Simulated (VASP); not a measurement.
# Cd3Te5 (Pmmm) in VASP: single point with PBE

Aim: the single point of Cd3Te5 with PBE.

All numbers are computed with VASP 6.6.1; they aren't measurements. Logs are shortened: lines on timing, memory, paths and dates and some standing lists are left out, and cuts for length are marked.

### 1 The cell of the first run

It takes space group Pmmm (No. 47, orthorhombic). The conventional cell has a = 4.291 Å, b = 4.736 Å, c = 11.591 Å, α = 90.00°, β = 90.00°, γ = 90.00°. Within 4.3 Å of Cd (site symmetry mm2) lie 10 Te at 3.26 to 4.10 Å and 4 Cd at 3.97 to 4.29 Å. Cd (site symmetry mmm) has 8 Te at 3.20 to 3.24 Å and 6 Cd at 3.97 to 4.29 Å within 4.3 Å. Te (site symmetry mmm) has 4 Te at 3.08 Å and 8 Cd at 3.20 to 4.10 Å within 4.1 Å. Within 4.3 Å of Te (site symmetry mmm) lie 10 Te at 3.20 to 4.29 Å and 4 Cd at 3.41 Å. Within 4.3 Å of Te (site symmetry mmm) lie 10 Te at 3.20 to 4.30 Å and 4 Cd at 3.26 Å. Te (site symmetry mm2) has 9 Te at 3.08 to 4.42 Å and 6 Cd at 3.24 to 3.39 Å within 4.5 Å.

The cell was generated, and may not be a known phase.

### 2 Single point, PBE

File INCAR:

```
  ALGO = Normal
  EDIFF = 1E-6
  ENCUT = 500
  GGA = PE
  GGA_COMPAT = False
  ISIF = 2
  ISMEAR = 0
  LASPH = True
  LCHARG = False
  LREAL = False
  LWAVE = False
  NBANDS = 43
  NELM = 120
  PREC = Accurate
  SIGMA = 0.2
```

File KPOINTS:

```
k-points
0
Gamma
  3 3 2
```

File POSCAR:

```
Cd3Te5
1.0
    4.2907774437      0.0000000000      0.0000000000
    0.0000000000      4.7355046086      0.0000000000
    0.0000000000      0.0000000000     11.5906952118
Cd Te
3 5
Direct
    0.0000000000      0.5000000000      0.7886056587
    0.0000000000      0.5000000000      0.2113943413
    0.5000000000      0.5000000000      0.5000000000
    0.0000000000      0.0000000000      0.5000000000
    0.0000000000      0.0000000000      0.0000000000
    0.5000000000      0.5000000000      0.0000000000
    0.5000000000      0.0000000000      0.6906059435
    0.5000000000      0.0000000000      0.3093940565
```

Potentials or basis: VASP PAW PBE potentials, release 64 (Cd, Te).

On the command line:

```console
$ cat potpaw_PBE.64/Cd/POTCAR potpaw_PBE.64/Te/POTCAR > POTCAR
$ mpirun -np 1 vasp_std > vasp.out
```

OUTCAR:

```text
EDIFF = 1E-6
   ENCUT = 500
   GGA = PE
   ISIF = 2
   ISMEAR = 0
   LASPH = True
   LREAL = False
   NELM = 120
   PREC = Accurate

 ion  position               nearest neighbor table
   1  0.000  0.500  0.789-   6 3.26   6 3.26   7 3.39   7 3.39   7 3.39   7 3.39   5 3.41   5 3.41

   2  0.000  0.500  0.211-   6 3.26   6 3.26   8 3.39   8 3.39   8 3.39   8 3.39   5 3.41   5 3.41

   3  0.500  0.500  0.500-   4 3.20   4 3.20   4 3.20   4 3.20   7 3.24   8 3.24   8 3.24   7 3.24

   4  0.000  0.000  0.500-   7 3.08   8 3.08   7 3.08   8 3.08   3 3.20   3 3.20   3 3.20   3 3.20

   5  0.000  0.000  0.000-   6 3.20   6 3.20   6 3.20   6 3.20   2 3.41   2 3.41   1 3.41   1 3.41

   6  0.500  0.500  0.000-   5 3.20   5 3.20   5 3.20   5 3.20   1 3.26   2 3.26   1 3.26   2 3.26

   7  0.500  0.000  0.691-   4 3.08   4 3.08   3 3.24   3 3.24   1 3.39   1 3.39   1 3.39   1 3.39

   8  0.500  0.000  0.309-   4 3.08   4 3.08   3 3.24   3 3.24   2 3.39   2 3.39   2 3.39   2 3.39

  LATTYP: Found a simple orthorhombic cell.
 ALAT       =     4.2907774437
 B/A-ratio  =     1.1036472226
 C/A-ratio  =     2.7013042191

  Lattice vectors:

 A1 = (   4.2907774437,   0.0000000000,   0.0000000000)
 A2 = (   0.0000000000,   4.7355046086,   0.0000000000)
 A3 = (   0.0000000000,   0.0000000000,  11.5906952118)

Analysis of symmetry for initial positions (statically):
=====================================================================
 Subroutine PRICEL returns:
 Original cell was already a primitive cell.

 Routine SETGRP: Setting up the symmetry group for a
 simple orthorhombic supercell.

 Subroutine GETGRP returns: Found  8 space group operations
 (whereof  8 operations were pure point group operations)
 out of a pool of  8 trial point group operations.

The static configuration has the point symmetry D_2h.

Analysis of symmetry for dynamics (positions and initial velocities):
=====================================================================
 Subroutine PRICEL returns:
 Original cell was already a primitive cell.

 Routine SETGRP: Setting up the symmetry group for a
 simple orthorhombic supercell.

 Subroutine GETGRP returns: Found  8 space group operations
 (whereof  8 operations were pure point group operations)
 out of a pool of  8 trial point group operations.

The dynamic configuration has the point symmetry D_2h.

 Subroutine INISYM returns: Found  8 space group operations
 (whereof  8 operations are pure point group operations),
 and found     1 'primitive' translations

----------------------------------------------------------------------------------------

                                     Primitive cell

  volume of cell :     235.5113

  direct lattice vectors                    reciprocal lattice vectors
     4.290777444  0.000000000  0.000000000     0.233057998  0.000000000  0.000000000
     0.000000000  4.735504609  0.000000000     0.000000000  0.211170737  0.000000000
     0.000000000  0.000000000 11.590695212     0.000000000  0.000000000  0.086276102

  length of vectors
     4.290777444  4.735504609 11.590695212     0.233057998  0.211170737  0.086276102

  position of ions in fractional coordinates (direct lattice)
     0.000000000  0.500000000  0.788605659
     0.000000000  0.500000000  0.211394341
     0.500000000  0.500000000  0.500000000
     0.000000000  0.000000000  0.500000000
     0.000000000  0.000000000  0.000000000
     0.500000000  0.500000000  0.000000000
     0.500000000  0.000000000  0.690605944
     0.500000000  0.000000000  0.309394056

  ion indices of the primitive-cell ions
   primitive index   ion index
                 1           1
                 2           2
                 3           3
                 4           4
                 5           5
                 6           6
                 7           7
                 8           8

----------------------------------------------------------------------------------------

 KPOINTS: k-points

Automatic generation of k-mesh.
 Grid dimensions read from file:
 generate k-points for:    3    3    2

 Generating k-lattice:

  Cartesian coordinates                     Fractional coordinates (reciprocal lattice)
     0.077685999  0.000000000  0.000000000     0.333333333  0.000000000  0.000000000
     0.000000000  0.070390246  0.000000000     0.000000000  0.333333333  0.000000000
     0.000000000  0.000000000  0.043138051     0.000000000  0.000000000  0.500000000

  Length of vectors
     0.077685999  0.070390246  0.043138051

  Shift w.r.t. Gamma in fractional coordinates (k-lattice)
     0.000000000  0.000000000  0.000000000

 Subroutine IBZKPT returns following result:
 ===========================================

 Found      8 irreducible k-points:

 Following reciprocal coordinates:
            Coordinates               Weight
  0.000000  0.000000  0.000000      1.000000
  0.333333  0.000000  0.000000      2.000000
  0.000000  0.333333  0.000000      2.000000
  0.333333  0.333333  0.000000      4.000000
  0.000000  0.000000  0.500000      1.000000
  0.333333  0.000000  0.500000      2.000000
  0.000000  0.333333  0.500000      2.000000
  0.333333  0.333333  0.500000      4.000000
   k-points           NKPTS =      8   k-points in BZ     NKDIM =      8   number of bands    NBANDS=     43
   number of dos      NEDOS =    301   number of ions     NIONS =      8
   total plane-waves  NPLWV = 103680
   dimension x,y,z NGX =    32 NGY =   36 NGZ =   90
   dimension x,y,z NGXF=    64 NGYF=   72 NGZF=  180
   ions per type =               3   5
   NGX,Y,Z   is equivalent  to a cutoff of  12.40, 12.64, 12.91 a.u.
   NGXF,Y,Z  is equivalent  to a cutoff of  24.80, 25.28, 25.82 a.u.
 SYSTEM =  unknown system
   PREC   = accura    normal or accurate (medium, high low for compatibility)
   ISTART =      0    job   : 0-new  1-cont  2-samecut
   ICHARG =      2    charge: 1-file 2-atom 10-const
   ISPIN  =      1    spin polarized calculation?
   LNONCOLLINEAR =      F non collinear calculations
   LSORBIT =      F    spin-orbit coupling
   LASPH  =      T    aspherical Exc in radial PAW
   ENCUT  =  500.0 eV  36.75 Ry    6.06 a.u.   7.82  8.63 21.13*2*pi/ulx,y,z
   NELM   =    120;   NELMIN=  2; NELMDL= -5     # of ELM steps
   EDIFF  = 0.1E-05   stopping-criterion for ELM
   LREAL  =      F    real-space projection
[... 7 lines left out ...]
   TEBEG  =    0.0;   TEEND  =   0.0 temperature during run
   PSTRESS=    0.0 pullay stress
   NELECT =      66.0000    total number of electrons
   NUPDOWN=      -1.0000    fix difference up-down
   EMIN   =  10.00;   EMAX   =-10.00  energy-range for DOS
   EFERMI =   0.00;   METHOD = LEGACY
   ISMEAR =     0;   SIGMA  =   0.20  broadening in eV -4-tet -1-fermi 0-gaus
   EFERMI_NEDOS =   21; number of points for ismear=-14 and -15
   IALGO  =     38    algorithm
   IMIX   =      4    mixing-type and parameters
     AMIX     =   0.40;   BMIX     =  1.00
     AMIX_MAG =   1.60;   BMIX_MAG =  1.00
  volume/ion in A,a.u.               =      29.44       198.66
  Fermi-wavevector in a.u.,A,eV,Ry     =   1.071319  2.024500 15.615745  1.147725
  Thomas-Fermi vector in A             =   2.207056
   LORBIT       =      0    0 simple, 1 ext, 2 COOP (PROOUT), +10 PAW based schemes
   GGA     = PE    functional components
   LHFCALC =     F    Hartree Fock is set to
   AEXX    =    0.0000 exact exchange contribution
   IVDW    =     0    specifies the selected vdW correction
   LEPSILON=     F    determine dielectric tensor
   LRPA    =     F    only Hartree local field effects (RPA)
 non-spin polarized calculation
 Gauss-broadening in eV      SIGMA  =   0.20
  energy-cutoff  :      500.00
  volume of cell :      235.51
 maximum number of plane-waves:      5990
 NGX is ok and might be reduce to    32

 number of electron      66.0000006 magnetization

 Free energy of the ion-electron system (eV)
  ---------------------------------------------------
  ext. energy  EPLUGINS =         0.00000000
  ---------------------------------------------------
  free energy    TOTEN  =       -17.38518938 eV

  energy without entropy =      -17.29665913  energy(sigma->0) =      -17.34092426

 E-fermi :   4.9151     XC(G=0):  -9.6706

 val. band max:        4.9115330011   @ k =   0.3333   0.0000   0.5000
 cond. band min:       5.0244552587   @ k =   0.0000   0.3333   0.0000
 fundamental gap:      0.1129222576
 Fermi energy:         4.9150527871

 k-point     1 :       0.0000    0.0000    0.0000
  band No.  band energies     occupation
      1      -8.3305      2.00000
      2      -7.7141      2.00000
      3      -6.5616      2.00000
      4      -5.0689      2.00000
      5      -4.0954      2.00000
      6      -3.6672      2.00000
[... 35 lines left out ...]
     42       8.9972      0.00000
     43       9.6496      0.00000

 k-point     2 :       0.3333    0.0000    0.0000
  band No.  band energies     occupation
      1      -7.5846      2.00000
      2      -7.0042      2.00000
      3      -6.2076      2.00000
      4      -5.7875      2.00000
      5      -5.2283      2.00000
      6      -3.7349      2.00000
[... 35 lines left out ...]
     42       8.4865      0.00000
     43       9.3160      0.00000

 k-point     3 :       0.0000    0.3333    0.0000
  band No.  band energies     occupation
      1      -8.1464      2.00000
      2      -7.1096      2.00000
      3      -6.4967      2.00000
      4      -5.4426      2.00000
      5      -4.8352      2.00000
      6      -3.7114      2.00000
[... 183 lines left out ...]
      6      -3.7114      2.00000
[... 35 lines left out ...]
     42       9.3778      0.00000
     43       9.8863      0.00000

 k-point     8 :       0.3333    0.3333    0.5000
  band No.  band energies     occupation
      1      -7.4657      2.00000
      2      -6.5617      2.00000
      3      -6.1550      2.00000
      4      -5.7638      2.00000
      5      -5.5465      2.00000
      6      -3.6380      2.00000
[... 35 lines left out ...]
     42       9.7835      0.00000
     43       9.9368      0.00000

------------------------ aborting loop because EDIFF is reached ----------------------------------------

  FORCE on cell =-STRESS in cart. coord.  units (eV):
  Direction    XX          YY          ZZ          XY          YZ          ZX
  --------------------------------------------------------------------------------------
  -------------------------------------------------------------------------------------
  Total        0.5423544      0.3084686      0.6254800     -0.0000000      0.0000000      0.0000000
  in kB        3.6896233      2.0985039      4.2551246     -0.0000000      0.0000000      0.0000000
  external PRESSURE =       3.3477506 kB  Pullay stress =       0.0000000 kB

 VOLUME and BASIS-vectors are now :
 -----------------------------------------------------------------------------
  energy-cutoff  :      500.00
  volume of cell :      235.51
      direct lattice vectors                 reciprocal lattice vectors
     4.290777444  0.000000000  0.000000000     0.233057998  0.000000000  0.000000000
     0.000000000  4.735504609  0.000000000     0.000000000  0.211170737  0.000000000
     0.000000000  0.000000000 11.590695212     0.000000000  0.000000000  0.086276102

 POSITION                                       TOTAL-FORCE (eV/Angst)
 -----------------------------------------------------------------------------------
      0.00000      2.36775      9.14049         0.000000      0.000000     -0.034300
      0.00000      2.36775      2.45021         0.000000      0.000000      0.034300
      2.14539      2.36775      5.79535         0.000000      0.000000      0.000000
      0.00000      0.00000      5.79535         0.000000      0.000000      0.000000
      0.00000      0.00000      0.00000         0.000000      0.000000      0.000000
      2.14539      2.36775      0.00000         0.000000      0.000000      0.000000
      2.14539      0.00000      8.00460         0.000000      0.000000      0.019647
      2.14539      0.00000      3.58609        -0.000000      0.000000     -0.019647
 -----------------------------------------------------------------------------------
    total drift:                                0.000000      0.000000     -0.000000

  FREE ENERGIE OF THE ION-ELECTRON SYSTEM (eV)
  ---------------------------------------------------
  free  energy   TOTEN  =       -17.3851893787 eV

  energy  without entropy=      -17.2966591328  energy(sigma->0) =      -17.34092426
```

Wall time 1.8 min (1 thread of Intel Xeon 8481C, shared host); peak memory 0.33 GiB.

What came out:

- Free energy: -17.3852 eV
- Pressure: 0.3 GPa
- Largest force: 0.034 eV/Å
- Band gap on the k mesh: zero (bands 33 and 34 overlap by 0.49 eV)

Forces on the atoms (eV/Å):
```
Cd   0.000  0.000 -0.034
Cd   0.000  0.000  0.034
Cd   0.000  0.000  0.000
Te   0.000  0.000  0.000
Te   0.000  0.000  0.000
Te   0.000  0.000  0.000
Te   0.000  0.000  0.020
Te   0.000  0.000 -0.020
```

Levels at points of the mesh, in eV from the Fermi level:
```tsv
k point	band 30	band 31	band 32	band 33	band 34	band 35	band 36	band 37
(0.00, 0.00, 0.00)	-1.56	-0.62	-0.35	-0.10	0.51	0.55	1.01	1.89
(0.00, 0.00, 0.50)	-1.44	-0.85	-0.75	-0.12	0.37	0.77	1.17	1.89
```

Caveat: the k points lie up to 0.49 Å⁻¹ apart; semilocal functionals underestimate gaps, and a narrow one can read as zero; spin-orbit coupling is left out, which moves the levels of the heavy elements.

The gap in the log of VASP goes by the Fermi energy; the results here count the filled bands.